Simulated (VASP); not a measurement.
# NaCaOF (an interface model) in VASP: single point with PBE

Aim: the single point of NaCaOF (an interface model) with PBE.

All numbers are computed with VASP 6.6.1; they aren't measurements. Logs are shortened: lines on timing, memory, paths and dates and some standing lists are left out, and cuts for length are marked.

### Step 1. The cell of the first run

The cell holds layers of an interface, 8 atoms: a = 3.416 Å, b = 3.416 Å, c = 9.441 Å, α = 90.00°, β = 90.00°, γ = 90.00°.

### Step 2. Single point, PBE

File INCAR:

```
ALGO = Normal ; EDIFF = 1E-6
ENCUT = 520 ; GGA = PE
GGA_COMPAT = F ; ISIF = 2
ISMEAR = 0 ; LASPH = T
LCHARG = T ; LELF = T
LREAL = F ; LVHAR = T
LWAVE = F ; NBANDS = 40
NELM = 120 ; PREC = Accurate
SIGMA = 0.03
```

File KPOINTS:

```
k-points
0
Gamma
  8 8 4
```

File POSCAR:

```
NaCaOF
1.0
    3.4158420949      0.0000000000      0.0000000000
    0.0000000000      3.4158420949      0.0000000000
    0.0000000000      0.0000000000      9.4408201902
Ca O Na F
2 2 2 2
Direct
    0.0000000000      0.0000000000      0.0028028553
    0.5000000000      0.5000000000      0.2530398650
    0.5000000000      0.5000000000      0.0036221872
    0.0000000000      0.0000000000      0.2522205331
    0.0000000000      0.0000000000      0.5041958168
    0.5000000000      0.5000000000      0.7516469035
    0.5000000000      0.5000000000      0.5072419334
    0.0000000000      0.0000000000      0.7486007868
```

Potentials or basis: VASP PAW PBE potentials, release 64 (Ca_sv, O, Na_pv, F).

Command:

```sh
$ cat potpaw_PBE.64/Ca_sv/POTCAR potpaw_PBE.64/O/POTCAR potpaw_PBE.64/Na_pv/POTCAR potpaw_PBE.64/F/POTCAR > POTCAR
$ mpirun -np 1 vasp_std > vasp.out
```

OUTCAR:

```text
EDIFF = 1E-6
   ENCUT = 520
   GGA = PE
   ISIF = 2
   ISMEAR = 0
   LASPH = T
   LREAL = F
   NELM = 120
   PREC = Accurate

 ion  position               nearest neighbor table
   1  0.000  0.000  0.003-   4 2.35   8 2.40   3 2.42   3 2.42   3 2.42   3 2.42
   2  0.500  0.500  0.253-   3 2.35   7 2.40   4 2.42   4 2.42   4 2.42   4 2.42
   3  0.500  0.500  0.004-   2 2.35   6 2.38   1 2.42   1 2.42   1 2.42   1 2.42
   4  0.000  0.000  0.252-   1 2.35   5 2.38   2 2.42   2 2.42   2 2.42   2 2.42
   5  0.000  0.000  0.504-   8 2.31   4 2.38
   6  0.500  0.500  0.752-   7 2.31   3 2.38
   7  0.500  0.500  0.507-   6 2.31   2 2.40
   8  0.000  0.000  0.749-   5 2.31   1 2.40

  LATTYP: Found a simple tetragonal cell.
 ALAT       =     3.4158420949
 C/A-ratio  =     2.7638339033

  Lattice vectors:

 A1 = (   3.4158420949,   0.0000000000,   0.0000000000)
 A2 = (   0.0000000000,   3.4158420949,   0.0000000000)
 A3 = (   0.0000000000,   0.0000000000,   9.4408201902)

Analysis of symmetry for initial positions (statically):
=====================================================================
 Subroutine PRICEL returns:
 Original cell was already a primitive cell.

 Routine SETGRP: Setting up the symmetry group for a
 simple tetragonal supercell.

 Subroutine GETGRP returns: Found 16 space group operations
 (whereof  8 operations were pure point group operations)
 out of a pool of 16 trial point group operations.

The static configuration has the point symmetry C_4v.
 The point group associated with its full space group is D_4h.

Analysis of symmetry for dynamics (positions and initial velocities):
=====================================================================
 Subroutine PRICEL returns:
 Original cell was already a primitive cell.

 Routine SETGRP: Setting up the symmetry group for a
 simple tetragonal supercell.

 Subroutine GETGRP returns: Found 16 space group operations
 (whereof  8 operations were pure point group operations)
 out of a pool of 16 trial point group operations.

The dynamic configuration has the point symmetry C_4v.
 The point group associated with its full space group is D_4h.

 Subroutine INISYM returns: Found 16 space group operations
 (whereof  8 operations are pure point group operations),
 and found     1 'primitive' translations

----------------------------------------------------------------------------------------

                                     Primitive cell

  volume of cell :     110.1553

  direct lattice vectors                    reciprocal lattice vectors
     3.415842095  0.000000000  0.000000000     0.292753579  0.000000000  0.000000000
     0.000000000  3.415842095  0.000000000     0.000000000  0.292753579  0.000000000
     0.000000000  0.000000000  9.440820190     0.000000000  0.000000000  0.105923000

  length of vectors
     3.415842095  3.415842095  9.440820190     0.292753579  0.292753579  0.105923000

  position of ions in fractional coordinates (direct lattice)
     0.000000000  0.000000000  0.002802855
     0.500000000  0.500000000  0.253039865
     0.500000000  0.500000000  0.003622187
     0.000000000  0.000000000  0.252220533
     0.000000000  0.000000000  0.504195817
     0.500000000  0.500000000  0.751646904
     0.500000000  0.500000000  0.507241933
     0.000000000  0.000000000  0.748600787

  ion indices of the primitive-cell ions
   primitive index   ion index
                 1           1
                 2           2
                 3           3
                 4           4
                 5           5
                 6           6
                 7           7
                 8           8

----------------------------------------------------------------------------------------

 KPOINTS: k-points

Automatic generation of k-mesh.
 Grid dimensions read from file:
 generate k-points for:    8    8    4

 Generating k-lattice:

  Cartesian coordinates                     Fractional coordinates (reciprocal lattice)
     0.036594197  0.000000000  0.000000000     0.125000000  0.000000000  0.000000000
     0.000000000  0.036594197  0.000000000     0.000000000  0.125000000  0.000000000
     0.000000000  0.000000000  0.026480750     0.000000000  0.000000000  0.250000000

  Length of vectors
     0.036594197  0.036594197  0.026480750

  Shift w.r.t. Gamma in fractional coordinates (k-lattice)
     0.000000000  0.000000000  0.000000000

 Subroutine IBZKPT returns following result:
 ===========================================

 Found     45 irreducible k-points:

 Following reciprocal coordinates:
            Coordinates               Weight
  0.000000  0.000000  0.000000      1.000000
  0.125000  0.000000  0.000000      4.000000
  0.250000  0.000000  0.000000      4.000000
  0.375000  0.000000  0.000000      4.000000
  0.500000  0.000000  0.000000      2.000000
  0.125000  0.125000  0.000000      4.000000
[... 16 lines left out ...]
  0.375000  0.125000  0.250000     16.000000
  0.500000  0.125000  0.250000      8.000000
 [... further k-points ...]
   k-points           NKPTS =     45   k-points in BZ     NKDIM =     45   number of bands    NBANDS=     40
   number of dos      NEDOS =    301   number of ions     NIONS =      8
   total plane-waves  NPLWV =  54880
   dimension x,y,z NGX =    28 NGY =   28 NGZ =   70
   dimension x,y,z NGXF=    56 NGYF=   56 NGZF=  140
   ions per type =               2   2   2   2
   NGX,Y,Z   is equivalent  to a cutoff of  13.63, 13.63, 12.33 a.u.
   NGXF,Y,Z  is equivalent  to a cutoff of  27.25, 27.25, 24.65 a.u.
 SYSTEM =  unknown system
   PREC   = accura    normal or accurate (medium, high low for compatibility)
   ISTART =      0    job   : 0-new  1-cont  2-samecut
   ICHARG =      2    charge: 1-file 2-atom 10-const
   ISPIN  =      1    spin polarized calculation?
   LNONCOLLINEAR =      F non collinear calculations
   LSORBIT =      F    spin-orbit coupling
   LASPH  =      T    aspherical Exc in radial PAW
   ENCUT  =  520.0 eV  38.22 Ry    6.18 a.u.   6.35  6.35 17.55*2*pi/ulx,y,z
   NELM   =    120;   NELMIN=  2; NELMDL= -5     # of ELM steps
   EDIFF  = 0.1E-05   stopping-criterion for ELM
   LREAL  =      F    real-space projection
   EDIFFG = 0.1E-04   stopping-criterion for IOM
   NSW    =      0    number of steps for IOM
   IBRION =     -1    ionic relax: 0-MD 1-quasi-New 2-CG
   NFREE  =      0    steps in history (QN), initial steepest desc. (CG)
   ISIF   =      2    stress and relaxation
   ISYM   =      2    0-nonsym 1-usesym 2-fastsym
   POTIM  = 0.5000    time-step for ionic-motion
   TEBEG  =    0.0;   TEEND  =   0.0 temperature during run
   PSTRESS=    0.0 pullay stress
   NELECT =      60.0000    total number of electrons
   NUPDOWN=      -1.0000    fix difference up-down
   EMIN   =  10.00;   EMAX   =-10.00  energy-range for DOS
   EFERMI =   0.00;   METHOD = LEGACY
   ISMEAR =     0;   SIGMA  =   0.03  broadening in eV -4-tet -1-fermi 0-gaus
   EFERMI_NEDOS =   21; number of points for ismear=-14 and -15
   IALGO  =     38    algorithm
   IMIX   =      4    mixing-type and parameters
     AMIX     =   0.40;   BMIX     =  1.00
     AMIX_MAG =   1.60;   BMIX_MAG =  1.00
  volume/ion in A,a.u.               =      13.77        92.92
  Fermi-wavevector in a.u.,A,eV,Ry     =   1.336976  2.526518 24.320465  1.787504
  Thomas-Fermi vector in A             =   2.465560
   LORBIT       =      0    0 simple, 1 ext, 2 COOP (PROOUT), +10 PAW based schemes
   GGA     = PE    functional components
   LHFCALC =     F    Hartree Fock is set to
   AEXX    =    0.0000 exact exchange contribution
   IVDW    =     0    specifies the selected vdW correction
   LEPSILON=     F    determine dielectric tensor
   LRPA    =     F    only Hartree local field effects (RPA)
 non-spin polarized calculation
 Gauss-broadening in eV      SIGMA  =   0.03
  energy-cutoff  :      520.00
  volume of cell :      110.16
 maximum number of plane-waves:      2992
 NGX is ok and might be reduce to    28
   NGX = 13   NGY = 13   NGZ = 35

 number of electron      59.9999990 magnetization

 Free energy of the ion-electron system (eV)
  ---------------------------------------------------
  ext. energy  EPLUGINS =         0.00000000
  ---------------------------------------------------
  free energy    TOTEN  =       -42.54846764 eV

  energy without entropy =      -42.54846764  energy(sigma->0) =      -42.54846764

 E-fermi :   1.6763     XC(G=0):  -9.6243

 val. band max:        1.5036307137   @ k =   0.0000   0.0000   0.0000
 cond. band min:       4.9022418444   @ k =   0.0000   0.0000   0.0000
 fundamental gap:      3.3986111307
 Fermi energy:         1.6762931891

 k-point     1 :       0.0000    0.0000    0.0000
  band No.  band energies     occupation
      1     -36.2984      2.00000
      2     -36.2284      2.00000
      3     -21.0100      2.00000
      4     -20.9216      2.00000
      5     -20.6660      2.00000
      6     -20.6660      2.00000
[... 32 lines left out ...]
     39       9.7128      0.00000
     40       9.9734      0.00000

 k-point     2 :       0.1250    0.0000    0.0000
  band No.  band energies     occupation
      1     -36.2910      2.00000
      2     -36.2263      2.00000
      3     -21.0659      2.00000
      4     -20.9967      2.00000
      5     -20.6638      2.00000
      6     -20.6448      2.00000
[... 32 lines left out ...]
     39       9.7627      0.00000
     40       9.8994      0.00000

 k-point     3 :       0.2500    0.0000    0.0000
  band No.  band energies     occupation
      1     -36.2720      2.00000
      2     -36.2223      2.00000
      3     -21.1677      2.00000
      4     -21.1227      2.00000
      5     -20.6583      2.00000
      6     -20.6426      2.00000
[... 853 lines left out ...]
  band No.  band energies     occupation
      1     -36.2438      2.00000
      2     -36.2189      2.00000
      3     -21.2145      2.00000
      4     -21.1916      2.00000
      5     -20.6637      2.00000
      6     -20.6508      2.00000
[... 32 lines left out ...]
     39      10.0230      0.00000
     40      10.1082      0.00000

 k-point    24 :       0.5000    0.1250    0.2500
  band No.  band energies     occupation
      1     -36.2267      2.00000
      2     -36.2267      2.00000
      3     -21.2271      2.00000
      4     -21.2271      2.00000
      5     -20.6545      2.00000
      6     -20.6545      2.00000
[... 32 lines left out ...]
     39      10.1585      0.00000
     40      10.1585      0.00000

 [... further k-points ...]

------------------------ aborting loop because EDIFF is reached ----------------------------------------

  FORCE on cell =-STRESS in cart. coord.  units (eV):
  Direction    XX          YY          ZZ          XY          YZ          ZX
  --------------------------------------------------------------------------------------
  -------------------------------------------------------------------------------------
  Total       -0.8663999     -0.8663999      1.0428621      0.0000000      0.0000000     -0.0000000
  in kB      -12.6015417    -12.6015417     15.1681342      0.0000000      0.0000000     -0.0000000
  external PRESSURE =      -3.3449831 kB  Pullay stress =       0.0000000 kB

 VOLUME and BASIS-vectors are now :
 -----------------------------------------------------------------------------
  energy-cutoff  :      520.00
  volume of cell :      110.16
      direct lattice vectors                 reciprocal lattice vectors
     3.415842095  0.000000000  0.000000000     0.292753579  0.000000000  0.000000000
     0.000000000  3.415842095  0.000000000     0.000000000  0.292753579  0.000000000
     0.000000000  0.000000000  9.440820190     0.000000000  0.000000000  0.105923000

 POSITION                                       TOTAL-FORCE (eV/Angst)
 -----------------------------------------------------------------------------------
      0.00000      0.00000      0.02646         0.000000      0.000000     -0.013392
      1.70792      1.70792      2.38890        -0.000000     -0.000000      0.013392
      1.70792      1.70792      0.03420         0.000000      0.000000     -0.023138
      0.00000      0.00000      2.38117         0.000000     -0.000000      0.023138
      0.00000      0.00000      4.76002         0.000000      0.000000      0.007227
      1.70792      1.70792      7.09616         0.000000     -0.000000     -0.007227
      1.70792      1.70792      4.78878        -0.000000      0.000000      0.021480
      0.00000      0.00000      7.06741         0.000000      0.000000     -0.021480
 -----------------------------------------------------------------------------------
    total drift:                                0.000000      0.000000      0.000053

  FREE ENERGIE OF THE ION-ELECTRON SYSTEM (eV)
  ---------------------------------------------------
  free  energy   TOTEN  =       -42.5484676431 eV

  energy  without entropy=      -42.5484676431  energy(sigma->0) =      -42.54846764
```

Wall time 3.3 min (1 thread of Intel Xeon Platinum 8259CL at 2.50GHz (Skylake/Cascade Lake), shared host); peak memory 0.33 GiB.

Results:

* Free energy: -42.5485 eV
* Pressure: -0.3 GPa
* Largest force: 0.023 eV/Å
* Band gap on the k mesh: 3.40 eV

Forces on the atoms (eV/Å):
```
Ca   0.000  0.000 -0.013
Ca   0.000  0.000  0.013
O    0.000  0.000 -0.023
O    0.000  0.000  0.023
Na   0.000  0.000  0.007
Na   0.000  0.000 -0.007
F    0.000  0.000  0.021
F    0.000  0.000 -0.021
```
